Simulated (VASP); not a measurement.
# Sc (Im-3m) in VASP: further runs

The runs below take Sc through single point, with LDA, LDA+U.

Everything below comes from runs of VASP 6.6.1. Logs are shortened: lines on timing, memory, paths and dates and some standing lists are left out, and cuts for length are marked.

## 1. The cell of the first run

The structure is cubic, space group Im-3m (No. 229). Conventional cell: a = 3.365 Å, b = 3.365 Å, c = 3.365 Å, α = 90.00°, β = 90.00°, γ = 90.00°. Within 3.8 Å of Sc (site symmetry m-3m) lie 14 Sc at 2.91 to 3.37 Å.

This isn't the form of Sc at room conditions, which is hcp.

## 2. Single point, LDA (19.06 Å³/atom)

Input file INCAR:

```
ALGO = Normal ; EDIFF = 1E-6
ENCUT = 500 ; GGA_COMPAT = F
ISIF = 2 ; ISMEAR = -1
LASPH = T ; LCHARG = T
LELF = T ; LREAL = F
LVHAR = T ; LWAVE = F
NBANDS = 12 ; NELM = 120
PREC = Accurate ; SIGMA = 0.05
```

Input file KPOINTS:

```
k-points
0
Gamma
  17 17 17
```

Input file POSCAR:

```
Sc
1.0
   -1.6826515260      1.6826515260      1.6826515260
    1.6826515260     -1.6826515260      1.6826515260
    1.6826515260      1.6826515260     -1.6826515260
Sc
1
Direct
    0.0000000000      0.0000000000      0.0000000000
```

Potentials or basis: VASP PAW LDA potentials, release 64 (Sc_sv).

Launch:

```console
$ cat potpaw_LDA.64/Sc_sv/POTCAR > POTCAR
$ mpirun -np 1 vasp_std > vasp.out
```

OUTCAR:

```text
EDIFF = 1E-6
   ENCUT = 500
   ISIF = 2
   ISMEAR = -1
   LASPH = T
   LREAL = F
   NELM = 120
   PREC = Accurate

 ion  position               nearest neighbor table
   1  0.000  0.000  0.000-

  LATTYP: Found a body centered cubic cell.
 ALAT       =     3.3653030520

  Lattice vectors:

 A1 = (  -1.6826515260,   1.6826515260,   1.6826515260)
 A2 = (   1.6826515260,  -1.6826515260,   1.6826515260)
 A3 = (   1.6826515260,   1.6826515260,  -1.6826515260)

Analysis of symmetry for initial positions (statically):
=====================================================================
 Subroutine PRICEL returns:
 Original cell was already a primitive cell.

 Routine SETGRP: Setting up the symmetry group for a
 body centered cubic supercell.

 Subroutine GETGRP returns: Found 48 space group operations
 (whereof 48 operations were pure point group operations)
 out of a pool of 48 trial point group operations.

The static configuration has the point symmetry O_h .

Analysis of symmetry for dynamics (positions and initial velocities):
=====================================================================
 Subroutine PRICEL returns:
 Original cell was already a primitive cell.

 Routine SETGRP: Setting up the symmetry group for a
 body centered cubic supercell.

 Subroutine GETGRP returns: Found 48 space group operations
 (whereof 48 operations were pure point group operations)
 out of a pool of 48 trial point group operations.

The dynamic configuration has the point symmetry O_h .

 Subroutine INISYM returns: Found 48 space group operations
 (whereof 48 operations are pure point group operations),
 and found     1 'primitive' translations

----------------------------------------------------------------------------------------

                                     Primitive cell

  volume of cell :      19.0565

  direct lattice vectors                    reciprocal lattice vectors
    -1.682651526  1.682651526  1.682651526     0.000000000  0.297150059  0.297150059
     1.682651526 -1.682651526  1.682651526     0.297150059  0.000000000  0.297150059
     1.682651526  1.682651526 -1.682651526     0.297150059  0.297150059  0.000000000

  length of vectors
     2.914437934  2.914437934  2.914437934     0.420233643  0.420233643  0.420233643

  position of ions in fractional coordinates (direct lattice)
     0.000000000  0.000000000  0.000000000

  ion indices of the primitive-cell ions
   primitive index   ion index
                 1           1

----------------------------------------------------------------------------------------

 KPOINTS: k-points

Automatic generation of k-mesh.
 Grid dimensions read from file:
 generate k-points for:   17   17   17

 Generating k-lattice:

  Cartesian coordinates                     Fractional coordinates (reciprocal lattice)
     0.000000000  0.017479415  0.017479415     0.058823529  0.000000000  0.000000000
     0.017479415  0.000000000  0.017479415     0.000000000  0.058823529  0.000000000
     0.017479415  0.017479415  0.000000000     0.000000000  0.000000000  0.058823529

  Length of vectors
     0.024719626  0.024719626  0.024719626

  Shift w.r.t. Gamma in fractional coordinates (k-lattice)
     0.000000000  0.000000000  0.000000000

 Subroutine IBZKPT returns following result:
 ===========================================

 Found    165 irreducible k-points:

 Following reciprocal coordinates:
            Coordinates               Weight
  0.000000  0.000000  0.000000      1.000000
  0.058824  0.000000  0.000000     12.000000
  0.117647  0.000000  0.000000     12.000000
  0.176471  0.000000  0.000000     12.000000
  0.235294  0.000000  0.000000     12.000000
  0.294118  0.000000  0.000000     12.000000
[... 16 lines left out ...]
  0.411765  0.117647 -0.000000     48.000000
  0.176471  0.176471  0.000000     24.000000
 [... further k-points ...]
   k-points           NKPTS =    165   k-points in BZ     NKDIM =    165   number of bands    NBANDS=     12
   number of dos      NEDOS =    301   number of ions     NIONS =      1
   total plane-waves  NPLWV =  13824
   dimension x,y,z NGX =    24 NGY =   24 NGZ =   24
   dimension x,y,z NGXF=    48 NGYF=   48 NGZF=   48
   ions per type =               1
   NGX,Y,Z   is equivalent  to a cutoff of  13.69, 13.69, 13.69 a.u.
   NGXF,Y,Z  is equivalent  to a cutoff of  27.38, 27.38, 27.38 a.u.
 SYSTEM =  unknown system
   PREC   = accura    normal or accurate (medium, high low for compatibility)
   ISTART =      0    job   : 0-new  1-cont  2-samecut
   ICHARG =      2    charge: 1-file 2-atom 10-const
   ISPIN  =      1    spin polarized calculation?
   LNONCOLLINEAR =      F non collinear calculations
   LSORBIT =      F    spin-orbit coupling
   LASPH  =      T    aspherical Exc in radial PAW
   ENCUT  =  500.0 eV  36.75 Ry    6.06 a.u.   5.31  5.31  5.31*2*pi/ulx,y,z
   NELM   =    120;   NELMIN=  2; NELMDL= -5     # of ELM steps
   EDIFF  = 0.1E-05   stopping-criterion for ELM
   LREAL  =      F    real-space projection
   EDIFFG = 0.1E-04   stopping-criterion for IOM
   NSW    =      0    number of steps for IOM
   IBRION =     -1    ionic relax: 0-MD 1-quasi-New 2-CG
   NFREE  =      0    steps in history (QN), initial steepest desc. (CG)
   ISIF   =      2    stress and relaxation
   ISYM   =      2    0-nonsym 1-usesym 2-fastsym
   POTIM  = 0.5000    time-step for ionic-motion
   TEBEG  =    0.0;   TEEND  =   0.0 temperature during run
   PSTRESS=    0.0 pullay stress
   NELECT =      11.0000    total number of electrons
   NUPDOWN=      -1.0000    fix difference up-down
   EMIN   =  10.00;   EMAX   =-10.00  energy-range for DOS
   EFERMI =   0.00;   METHOD = LEGACY
   ISMEAR =    -1;   SIGMA  =   0.05  broadening in eV -4-tet -1-fermi 0-gaus
   EFERMI_NEDOS =   21; number of points for ismear=-14 and -15
   IALGO  =     38    algorithm
   IMIX   =      4    mixing-type and parameters
     AMIX     =   0.40;   BMIX     =  1.00
     AMIX_MAG =   1.60;   BMIX_MAG =  1.00
  volume/ion in A,a.u.               =      19.06       128.60
  Fermi-wavevector in a.u.,A,eV,Ry     =   1.363091  2.575869 25.279860  1.858017
  Thomas-Fermi vector in A             =   2.489524
   LORBIT       =      0    0 simple, 1 ext, 2 COOP (PROOUT), +10 PAW based schemes
   GGA     = CA    functional components
   LHFCALC =     F    Hartree Fock is set to
   AEXX    =    0.0000 exact exchange contribution
   IVDW    =     0    specifies the selected vdW correction
   LEPSILON=     F    determine dielectric tensor
   LRPA    =     F    only Hartree local field effects (RPA)
 non-spin polarized calculation
  energy-cutoff  :      500.00
  volume of cell :       19.06
 maximum number of plane-waves:       494
 NGX is ok and might be reduce to    24

 number of electron      10.9999998 magnetization

 Free energy of the ion-electron system (eV)
  ---------------------------------------------------
  ext. energy  EPLUGINS =         0.00000000
  ---------------------------------------------------
  free energy    TOTEN  =        -6.47463270 eV

  energy without entropy =       -6.45716436  energy(sigma->0) =       -6.46589853

 E-fermi :   5.2504     XC(G=0): -11.2567

 val. band max:        5.2402581467   @ k =   0.3529   0.1176   0.0588
 cond. band min:       5.2571331682   @ k =   0.2353   0.2353   0.1176
 fundamental gap:      0.0168750215
 Fermi energy:         5.2504089951

 k-point     1 :       0.0000    0.0000    0.0000
  band No.  band energies     occupation
      1     -43.1253      2.00000
      2     -21.6106      2.00000
      3     -21.6106      2.00000
      4     -21.6106      2.00000
      5      -0.3267      2.00000
      6       6.9542      0.00000
      7       6.9542      0.00000
      8       6.9542      0.00000
      9       8.9193      0.00000
     10       8.9193      0.00000
     11      21.1873      0.00000
     12      21.1873      0.00000

 k-point     2 :       0.0588    0.0000    0.0000
  band No.  band energies     occupation
      1     -43.1188      2.00000
      2     -21.6446      2.00000
      3     -21.6206      2.00000
      4     -21.6110      2.00000
      5      -0.2071      2.00000
      6       6.8877      0.00000
      7       6.9317      0.00000
      8       7.0508      0.00000
      9       8.8345      0.00000
     10       8.9221      0.00000
     11      21.1574      0.00000
     12      21.2131      0.00000

 k-point     3 :       0.1176    0.0000    0.0000
  band No.  band energies     occupation
      1     -43.1003      2.00000
      2     -21.7408      2.00000
      3     -21.6489      2.00000
      4     -21.6119      2.00000
      5       0.1403      2.00000
      6       6.7035      0.00000
      7       6.8332      0.00000
      8       7.3351      0.00000
      9       8.6557      0.00000
     10       8.9346      0.00000
     11      20.9530      0.00000
     12      21.1867      0.00000
[... 286 lines left out ...]
 k-point    23 :       0.4118    0.1176   -0.0000
  band No.  band energies     occupation
      1     -42.9260      2.00000
      2     -22.5033      2.00000
      3     -21.9365      2.00000
      4     -21.6640      2.00000
      5       3.3240      2.00000
      6       5.3562      0.21517
      7       6.1210      0.00000
      8       8.8475      0.00000
      9       9.5259      0.00000
     10      11.1695      0.00000
     11      14.8052      0.00000
     12      17.5602      0.00000

 k-point    24 :       0.1765    0.1765    0.0000
  band No.  band energies     occupation
      1     -42.9942      2.00000
      2     -22.2127      2.00000
      3     -21.8042      2.00000
      4     -21.6722      2.00000
      5       2.3018      2.00000
      6       5.6805      0.00037
      7       5.9417      0.00000
      8       8.3900      0.00000
      9       9.2941      0.00000
     10       9.4306      0.00000
     11      18.6309      0.00000
     12      18.7385      0.00000

 [... further k-points ...]

------------------------ aborting loop because EDIFF is reached ----------------------------------------

  FORCE on cell =-STRESS in cart. coord.  units (eV):
  Direction    XX          YY          ZZ          XY          YZ          ZX
  --------------------------------------------------------------------------------------
  -------------------------------------------------------------------------------------
  Total        1.6109904      1.6109904      1.6109904     -0.0000000     -0.0000000      0.0000000
  in kB      135.4443819    135.4443819    135.4443819     -0.0000000     -0.0000000      0.0000000
  external PRESSURE =     135.4443819 kB  Pullay stress =       0.0000000 kB

 VOLUME and BASIS-vectors are now :
 -----------------------------------------------------------------------------
  energy-cutoff  :      500.00
  volume of cell :       19.06
      direct lattice vectors                 reciprocal lattice vectors
    -1.682651526  1.682651526  1.682651526     0.000000000  0.297150059  0.297150059
     1.682651526 -1.682651526  1.682651526     0.297150059  0.000000000  0.297150059
     1.682651526  1.682651526 -1.682651526     0.297150059  0.297150059  0.000000000

 POSITION                                       TOTAL-FORCE (eV/Angst)
 -----------------------------------------------------------------------------------
      0.00000      0.00000      0.00000        -0.000000     -0.000000      0.000000
 -----------------------------------------------------------------------------------
    total drift:                                0.000000      0.000000     -0.000000

  FREE ENERGIE OF THE ION-ELECTRON SYSTEM (eV)
  ---------------------------------------------------
  free  energy   TOTEN  =        -6.4746327029 eV

  energy  without entropy=       -6.4571643603  energy(sigma->0) =       -6.46589853
```

Wall time 25 s (1 thread of Intel Xeon 8481C, shared host); peak memory 0.15 GiB.

Results:

```yaml
Free_energy: -6.4746 eV
Pressure: 13.5 GPa
Band_gap_on_the_k_mesh: zero (an odd number of electrons rules out a gap without spin polarisation)
```

Caveat: the cell stands under pressure.

## 3. Single point, LDA

This run uses another cell than the first one, of 11.80 Å³/atom.

Input file INCAR:

```
  PREC = Accurate
  ENCUT = 500
  EDIFF = 1E-6
  ISMEAR = -1
  SIGMA = 0.05
  LREAL = False
  LASPH = True
  NELM = 120
  ALGO = Normal
  ISIF = 2
  LWAVE = False
  LCHARG = False
  GGA = CA
  NBANDS = 12
  GGA_COMPAT = False
```

Input file KPOINTS:

```
Automatic mesh
0
Gamma
  17 17 17
```

Input file POSCAR:

```
Sc
1.0
   -1.4340651093      1.4340651093      1.4340651093
    1.4340651093     -1.4340651093      1.4340651093
    1.4340651093      1.4340651093     -1.4340651093
Sc
1
Direct
    0.0000000000      0.0000000000      0.0000000000
```

Potentials or basis: VASP PAW LDA potentials, release 64 (Sc_sv).

Launch:

```console
$ cat potpaw_LDA.64/Sc_sv/POTCAR > POTCAR
$ mpirun -np 1 vasp_std > vasp.out
```

Run time: 16 s. Hardware: 1 thread of Intel Xeon 8481C, shared host; peak memory 0.13 GiB.

Results (log left out):

```
Free energy            : -4.4523 eV
Pressure               : 95.4 GPa
Band gap on the k mesh : zero (an odd number of electrons rules out a gap without spin polarisation)
```

Levels at points of the mesh, in eV from the Fermi level:
| k point | band 3 | band 4 | band 5 | band 6 | band 7 | band 8 |
| --- | --- | --- | --- | --- | --- | --- |
| (0.00, 0.00, 0.00) | -24.84 | -24.84 | -4.64 | 2.31 | 2.31 | 2.31 |

Caveat: the cell stands under pressure.

## 4. Single point, LDA+U

Input file INCAR:

```
  PREC = Accurate
  ENCUT = 500
  EDIFF = 1E-6
  ISMEAR = 1
  SIGMA = 0.005
  LREAL = F
  LASPH = T
  NELM = 200
  ALGO = Normal
  ISIF = 2
  LWAVE = F
  LCHARG = F
  LMAXMIX = 4
  LDAU = T
  LDAUTYPE = 2
  LDAUL = 2
  LDAUU = 1
  LDAUJ = 0
  LDAUPRINT = 1
  GGA = CA
  NBANDS = 12
  GGA_COMPAT = F
```

KPOINTS is that of step 3.

Input file POSCAR:

```
Sc
1.0
   -1.6826515260      1.6826515260      1.6826515260
    1.6826515260     -1.6826515260      1.6826515260
    1.6826515260      1.6826515260     -1.6826515260
Sc
1
Direct
    0.0000000000      0.0000000000      0.0000000000
```

Launch:

```console
$ cat potpaw_LDA.64/Sc_sv/POTCAR > POTCAR
$ mpirun -np 1 vasp_std > vasp.out
```

Run time: 12 s. Hardware: 1 thread of Intel Xeon 8481C, shared host; peak memory 0.15 GiB.

Results (log left out):

```
Free energy            : -5.9300 eV
Pressure               : 17.2 GPa
Band gap on the k mesh : zero (an odd number of electrons rules out a gap without spin polarisation)
```

Levels at points of the mesh, in eV from the Fermi level:
| k point | band 3 | band 4 | band 5 | band 6 | band 7 | band 8 |
| --- | --- | --- | --- | --- | --- | --- |
| (0.00, 0.00, 0.00) | -27.18 | -27.18 | -5.80 | 1.78 | 1.78 | 1.78 |

Eigenvalues of the final occupation matrices:
```tsv
site	spin	trace	eigenvalues
site 1 d	1	0.60	0.10 0.10 0.10 0.16 0.16
site 1 d	2	0.60	0.10 0.10 0.10 0.16 0.16
```

Caveat: the cell stands under pressure; U without spin polarisation on a metal has little footing; the U is typed as a test and isn't derived for this compound.

## 5. The runs side by side

| level | U | cell | smearing | gap on the mesh (eV) | pressure (GPa) |
| --- | --- | --- | --- | --- | --- |
| LDA | - | a = 2.914 Å, angles 109.5°, 1 atom | fermi-dirac 0.05 eV | none | 13.5 |
| LDA | - | a = 2.484 Å, angles 109.5°, 1 atom | fermi-dirac 0.05 eV | none | 95.4 |
| LDA+U | Sc d U = 1.0 eV | a = 2.914 Å, angles 109.5°, 1 atom | methfessel-paxton 0.005 eV | none | 17.2 |

Alike in all rows: task single point; potentials or basis VASP PAW LDA potentials, release 64 (Sc_sv); no spin polarisation; k mesh 17 × 17 × 17; cutoff (eV) 500.

Caveats: the cell stands under pressure; U without spin polarisation on a metal has little footing (at least some runs); the U is typed as a test and isn't derived for this compound (at least some runs).

Total energies depend on the potentials used, so only differences within one code and one set of settings carry meaning.

The gap in the log of VASP goes by the Fermi energy; the results here count the filled bands.